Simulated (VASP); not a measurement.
Au: single point with PBE+D3(BJ)

System: Au, in a box.

```
Au
1.0
    15.00000    0.00000    0.00000
     0.00000   15.50000    0.00000
     0.00000    0.00000   16.00000
Au
1
Direct
  0.50000 0.50000 0.50000
```

* Program: VASP 6.6.1
* Task: single point
* Functional: PBE
* Dispersion: D3(BJ)
* Potentials or basis: VASP PAW PBE potentials, release 64 (Au)
* Cutoff: 400 eV
* k mesh: 1 × 1 × 1
* Occupations: gaussian, width 0.005 eV
* Spin: collinear spin
* Starting moments: [1.0] μB

| Item | Value |
| --- | --- |
| Gap between the frontier levels | 0.71 eV |
| Net moment | 1.00 μB per cell |
| Site moments | Au +0.44 μB |
| Valence electrons inside the program's atomic spheres | Au 9.50 |
| Dispersion energy per atom | 0.000 eV |

Levels at points of the mesh, in eV from the valence-band top:
Spin up:
```
           k point  band 3  band 4  band 5  band 6  band 7  band 8  band 9  band 10
(0.00, 0.00, 0.00)   -0.91   -0.91   -0.91    0.00    5.09    5.09    5.09     5.93
```
Spin down:
```
           k point  band 3  band 4  band 5  band 6  band 7  band 8
(0.00, 0.00, 0.00)   -0.62   -0.62   -0.62    0.71    5.66    5.66
```

Run time: 6.5 min on 1 thread of Intel Xeon 8481C, on a shared host, peak memory 2.4 GiB.

Caveat: spin-orbit coupling is left out, which moves the levels of the heavy elements.
